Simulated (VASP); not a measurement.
# W2C in VASP: relaxation of the atoms with PBE+D3(BJ)

Aim: the relaxation of the atoms of W2C with PBE+D3(BJ).

All numbers are computed with VASP 6.6.1; they aren't measurements. Logs are shortened: lines on timing, memory, paths and dates and some standing lists are left out, and cuts for length are marked.

### Step 1. The cell of the first run

The cell holds a slab with vacuum, 3 atoms: a = 3.057 Å, b = 3.057 Å, c = 30.000 Å, α = 90.00°, β = 90.00°, γ = 120.00°.

### Step 2. Relaxation of the atoms, PBE+D3(BJ) (biaxial strain +0.070)

Input file INCAR:

```
SYSTEM = W2C
PREC = Accurate ; ENCUT = 520
EDIFF = 1E-7 ; ISMEAR = 0
SIGMA = 0.1 ; LREAL = .FALSE.
LASPH = .TRUE. ; NELM = 120
ALGO = Normal ; ISIF = 2
LWAVE = .FALSE. ; LCHARG = .FALSE.
LDIPOL = .TRUE. ; IDIPOL = 3
DIPOL = 0.5 0.5 0.500 ; GGA = PE
IVDW = 12 ; IBRION = 2
NSW = 60 ; EDIFFG = -0.01
GGA_COMPAT = .FALSE. ; NELMIN = 4
NELMDL = -8
```

Input file KPOINTS:

```
regular mesh
0
G
  18 18 1
  0 0 0
```

Input file POSCAR:

```
W2C
1.0
    3.0571855806      0.0000000000      0.0000000000
   -1.5285927903      2.6476003769      0.0000000000
    0.0000000000      0.0000000000     30.0000000000
W C
2 1
Direct
    0.3333333333      0.6666666667      0.5443439745
    0.6666666667      0.3333333333      0.4556560255
    0.0000000000      0.0000000000      0.5000000000
```

Potentials or basis: VASP PAW PBE potentials, release 64 (W_sv, C).

Launch:

```console
$ cat potpaw_PBE.64/W_sv/POTCAR potpaw_PBE.64/C/POTCAR > POTCAR
$ mpirun -np 1 vasp_std > vasp.out
```

OUTCAR:

```text
SYSTEM = W2C
   PREC = Accurate
   ENCUT = 520
   EDIFF = 1E-7
   ISMEAR = 0
   LREAL = .FALSE.
   LASPH = .TRUE.
   NELM = 120
   ISIF = 2
   GGA = PE
   IVDW = 12
   IBRION = 2
   NSW = 60
   EDIFFG = -0.01
   NELMIN = 4
   NELMDL = -8
 IVDW          = 12

 ion  position               nearest neighbor table
   1  0.333  0.667  0.544-   3 2.21   3 2.21   3 2.21   2 3.19   2 3.19   2 3.19
   2  0.667  0.333  0.456-   3 2.21   3 2.21   3 2.21   1 3.19   1 3.19   1 3.19
   3  0.000  0.000  0.500-   1 2.21   2 2.21   2 2.21   1 2.21   2 2.21   1 2.21

  LATTYP: Found a hexagonal cell.
 ALAT       =     3.0571855806
 C/A-ratio  =     9.8129469766

  Lattice vectors:

 A1 = (   3.0571855806,   0.0000000000,   0.0000000000)
 A2 = (  -1.5285927903,   2.6476003769,   0.0000000000)
 A3 = (   0.0000000000,   0.0000000000,  30.0000000000)

Analysis of symmetry for initial positions (statically):
=====================================================================
 Subroutine PRICEL returns:
 Original cell was already a primitive cell.

 Routine SETGRP: Setting up the symmetry group for a
 hexagonal supercell.

 Subroutine GETGRP returns: Found 12 space group operations
 (whereof 12 operations were pure point group operations)
 out of a pool of 24 trial point group operations.

The static configuration has the point symmetry D_3d.

Analysis of symmetry for dynamics (positions and initial velocities):
=====================================================================
 Subroutine PRICEL returns:
 Original cell was already a primitive cell.

 Routine SETGRP: Setting up the symmetry group for a
 hexagonal supercell.

 Subroutine GETGRP returns: Found 12 space group operations
 (whereof 12 operations were pure point group operations)
 out of a pool of 24 trial point group operations.

The dynamic configuration has the point symmetry D_3d.

 Subroutine INISYM returns: Found 12 space group operations
 (whereof 12 operations are pure point group operations),
 and found     1 'primitive' translations

----------------------------------------------------------------------------------------

                                     Primitive cell

  volume of cell :     242.8262

  direct lattice vectors                    reciprocal lattice vectors
     3.057185581  0.000000000  0.000000000     0.327098233  0.188850253  0.000000000
    -1.528592790  2.647600377  0.000000000     0.000000000  0.377700505  0.000000000
     0.000000000  0.000000000 30.000000000     0.000000000  0.000000000  0.033333333

  length of vectors
     3.057185581  3.057185581 30.000000000     0.377700505  0.377700505  0.033333333

  position of ions in fractional coordinates (direct lattice)
     0.333333333  0.666666667  0.544343975
     0.666666667  0.333333333  0.455656025
     0.000000000  0.000000000  0.500000000

  ion indices of the primitive-cell ions
   primitive index   ion index
                 1           1
                 2           2
                 3           3

----------------------------------------------------------------------------------------

 KPOINTS: regular mesh

Automatic generation of k-mesh.
 Grid dimensions read from file:
 generate k-points for:   18   18    1

 Generating k-lattice:

  Cartesian coordinates                     Fractional coordinates (reciprocal lattice)
     0.018172124  0.010491681  0.000000000     0.055555556  0.000000000  0.000000000
     0.000000000  0.020983361  0.000000000     0.000000000  0.055555556  0.000000000
     0.000000000  0.000000000  0.033333333     0.000000000  0.000000000  1.000000000

  Length of vectors
     0.020983361  0.020983361  0.033333333

  Shift w.r.t. Gamma in fractional coordinates (k-lattice)
     0.000000000  0.000000000  0.000000000

 Subroutine IBZKPT returns following result:
 ===========================================

 Found     37 irreducible k-points:

 Following reciprocal coordinates:
            Coordinates               Weight
  0.000000  0.000000  0.000000      1.000000
  0.055556  0.000000  0.000000      6.000000
  0.111111  0.000000  0.000000      6.000000
  0.166667 -0.000000  0.000000      6.000000
  0.222222  0.000000  0.000000      6.000000
  0.277778  0.000000  0.000000      6.000000
[... 16 lines left out ...]
  0.333333  0.111111  0.000000     12.000000
  0.388889  0.111111  0.000000     12.000000
 [... further k-points ...]
   k-points           NKPTS =     37   k-points in BZ     NKDIM =     37   number of bands    NBANDS=     20
   number of dos      NEDOS =    301   number of ions     NIONS =      3
   total plane-waves  NPLWV = 129024
   dimension x,y,z NGX =    24 NGY =   24 NGZ =  224
   dimension x,y,z NGXF=    48 NGYF=   48 NGZF=  448
   ions per type =               2   1
   NGX,Y,Z   is equivalent  to a cutoff of  13.05, 13.05, 12.41 a.u.
   NGXF,Y,Z  is equivalent  to a cutoff of  26.10, 26.10, 24.83 a.u.
 SYSTEM =  W2C
   PREC   = accura    normal or accurate (medium, high low for compatibility)
   ISTART =      0    job   : 0-new  1-cont  2-samecut
   ICHARG =      2    charge: 1-file 2-atom 10-const
   ISPIN  =      1    spin polarized calculation?
   LNONCOLLINEAR =      F non collinear calculations
   LSORBIT =      F    spin-orbit coupling
   LASPH  =      T    aspherical Exc in radial PAW
   ENCUT  =  520.0 eV  38.22 Ry    6.18 a.u.   5.68  5.68 55.78*2*pi/ulx,y,z
   NELM   =    120;   NELMIN=  4; NELMDL= -8     # of ELM steps
   EDIFF  = 0.1E-06   stopping-criterion for ELM
   LREAL  =      F    real-space projection
   EDIFFG = -.1E-01   stopping-criterion for IOM
   NSW    =     60    number of steps for IOM
   IBRION =      2    ionic relax: 0-MD 1-quasi-New 2-CG
   NFREE  =      1    steps in history (QN), initial steepest desc. (CG)
   ISIF   =      2    stress and relaxation
   ISYM   =      2    0-nonsym 1-usesym 2-fastsym
   POTIM  = 0.5000    time-step for ionic-motion
   TEBEG  =    0.0;   TEEND  =   0.0 temperature during run
   PSTRESS=    0.0 pullay stress
   NELECT =      32.0000    total number of electrons
   NUPDOWN=      -1.0000    fix difference up-down
   EMIN   =  10.00;   EMAX   =-10.00  energy-range for DOS
   EFERMI =   0.00;   METHOD = LEGACY
   ISMEAR =     0;   SIGMA  =   0.10  broadening in eV -4-tet -1-fermi 0-gaus
   EFERMI_NEDOS =   21; number of points for ismear=-14 and -15
   IALGO  =     38    algorithm
   IMIX   =      4    mixing-type and parameters
     AMIX     =   0.40;   BMIX     =  1.00
     AMIX_MAG =   1.60;   BMIX_MAG =  1.00
  volume/ion in A,a.u.               =      80.94       546.22
  Fermi-wavevector in a.u.,A,eV,Ry     =   0.833092  1.574316  9.443020  0.694042
  Thomas-Fermi vector in A             =   1.946258
   LORBIT       =      0    0 simple, 1 ext, 2 COOP (PROOUT), +10 PAW based schemes
   GGA     = PE    functional components
   LHFCALC =     F    Hartree Fock is set to
   AEXX    =    0.0000 exact exchange contribution
   IVDW    =    12    specifies the selected vdW correction
   LEPSILON=     F    determine dielectric tensor
   LRPA    =     F    only Hartree local field effects (RPA)
 conjugate gradient relaxation of ions
 non-spin polarized calculation
 Gauss-broadening in eV      SIGMA  =   0.10
  energy-cutoff  :      520.00
  volume of cell :      242.83
 maximum number of plane-waves:      6574
 NGX is ok and might be reduce to    24
   NGX = 11   NGY = 11   NGZ =111

--------------------------------------- Ionic step        1  -------------------------------------------

 number of electron      31.9999999 magnetization

 Free energy of the ion-electron system (eV)
  ---------------------------------------------------
  ext. energy  EPLUGINS =         0.00000000
  ---------------------------------------------------
  free energy    TOTEN  =       -31.38684503 eV

  energy without entropy =      -31.37661686  energy(sigma->0) =      -31.38173094

------------------------ aborting loop because EDIFF is reached ----------------------------------------

 Edisp (eV)   -0.80641

 E8    (eV) :    -0.4049

  FORCE on cell =-STRESS in cart. coord.  units (eV):
  Direction    XX          YY          ZZ          XY          YZ          ZX
  --------------------------------------------------------------------------------------
  -------------------------------------------------------------------------------------
  Total     -10.77180   -10.77180    -6.16918     0.00000     0.00000     0.00000
  in kB     -71.07282   -71.07282   -40.70451     0.00000     0.00000     0.00000
  external pressure =      -60.95 kB  Pullay stress =        0.00 kB
[... 145 lines left out ...]
  energy  without entropy=      -32.6912572723  energy(sigma->0) =      -32.69719307

--------------------------------------- Ionic step        5  -------------------------------------------

 number of electron      31.9999999 magnetization

 dipolmoment           0.000000      0.000000     -0.000000 electrons x Angstroem

------------------------ aborting loop because EDIFF is reached ----------------------------------------

 Edisp (eV)   -0.83107

 E8    (eV) :    -0.4185

  FORCE on cell =-STRESS in cart. coord.  units (eV):
  Direction    XX          YY          ZZ          XY          YZ          ZX
  --------------------------------------------------------------------------------------
  -------------------------------------------------------------------------------------
  Total      -3.88363    -3.88363    -0.06317     0.00000     0.00000    -0.00000
  in kB     -25.62435   -25.62435    -0.41682     0.00000     0.00000    -0.00000
  external pressure =      -17.22 kB  Pullay stress =        0.00 kB
[... 22 lines left out ...]
  energy  without entropy=      -32.6916747787  energy(sigma->0) =      -32.69747251

--------------------------------------- Ionic step        6  -------------------------------------------

 number of electron      31.9999999 magnetization

 dipolmoment           0.000000      0.000000      0.000000 electrons x Angstroem

 Free energy of the ion-electron system (eV)
  ---------------------------------------------------
  ext. energy  EPLUGINS =         0.00000000
  ---------------------------------------------------
  free energy    TOTEN  =       -31.87211819 eV

  energy without entropy =      -31.86046014  energy(sigma->0) =      -31.86628916

 E-fermi :  -2.3056     XC(G=0):  -2.7915

 val. band max:       -2.3652761049   @ k =   0.3333   0.1667   0.0000
 cond. band min:      -2.2908975221   @ k =   0.2778   0.0000   0.0000
 fundamental gap:      0.0743785828
 Fermi energy:        -2.3055559263

 k-point     1 :       0.0000    0.0000    0.0000
  band No.  band energies     occupation
      1     -77.1122      2.00000
      2     -77.0647      2.00000
      3     -41.7246      2.00000
      4     -41.1775      2.00000
      5     -41.0770      2.00000
      6     -41.0770      2.00000
[... 12 lines left out ...]
     19      -2.1127      0.00638
[... 513 lines left out ...]
      4     -41.5923      2.00000
      5     -41.3183      2.00000
      6     -41.2768      2.00000
[... 12 lines left out ...]
     19      -0.2255      0.00000
     20       0.4098      0.00000

 [... further k-points ...]

------------------------ aborting loop because EDIFF is reached ----------------------------------------

 vacuum level on the upper side and lower side of the slab       (xc-potential included)        -0.029        -0.029

 Edisp (eV)   -0.83117

 E8    (eV) :    -0.4185

  FORCE on cell =-STRESS in cart. coord.  units (eV):
  Direction    XX          YY          ZZ          XY          YZ          ZX
  --------------------------------------------------------------------------------------
  -------------------------------------------------------------------------------------
  Total      -3.85141    -3.85141    -0.02273     0.00000    -0.00000    -0.00000
  in kB     -25.41179   -25.41179    -0.14995     0.00000    -0.00000    -0.00000
  external pressure =      -16.99 kB  Pullay stress =        0.00 kB
[... 18 lines left out ...]
  FREE ENERGIE OF THE ION-ELECTRON SYSTEM (eV)
  ---------------------------------------------------
  free  energy   TOTEN  =       -32.7032842757 eV

  energy  without entropy=      -32.6916262272  energy(sigma->0) =      -32.69745525

 reached required accuracy - stopping structural energy minimisation

 vacuum level on the upper side and lower side of the slab         2.589         2.589
```

Wall time 27 min (1 thread of Intel Xeon 8259CL, shared host); peak memory 0.49 GiB.

Results:

- Free energy: -32.7033 eV
- Energy gained by relaxing: 170.0 meV/atom
- Ionic steps: 6
- Band gap on the k mesh: zero (bands 16 and 17 overlap by 2.40 eV)
- Dispersion energy per atom: -0.277 eV

The path:
| step | energy change (eV) | largest force (eV/Å) | pressure (GPa) |
| --- | --- | --- | --- |
| 1 | 0.0000 | 2.3102 | -6.10 |
| 2 | -0.4162 | 1.2390 | -3.67 |
| 3 | -0.5100 | 0.0235 | -1.73 |
| 4 | -0.5099 | 0.0615 | -1.62 |
| 5 | -0.5100 | 0.0175 | -1.72 |
| 6 | -0.5100 | 0.0012 | -1.70 |

Final structure:
```yaml
crystal:
  lattice:
    - [3.05719, 0.00000, 0.00000]
    - [-1.52859, 2.64760, 0.00000]
    - [0.00000, 0.00000, 30.00000]
  atoms:
    - { symbol: W, position: [0.33333, 0.66667, 0.53827] }
    - { symbol: W, position: [0.66667, 0.33333, 0.46173] }
    - { symbol: C, position: [0.00000, 0.00000, 0.50000] }
```

Caveat: the cell differs from its parent crystal (biaxial strain +0.070); spin-orbit coupling is left out, which moves the levels of the heavy elements.
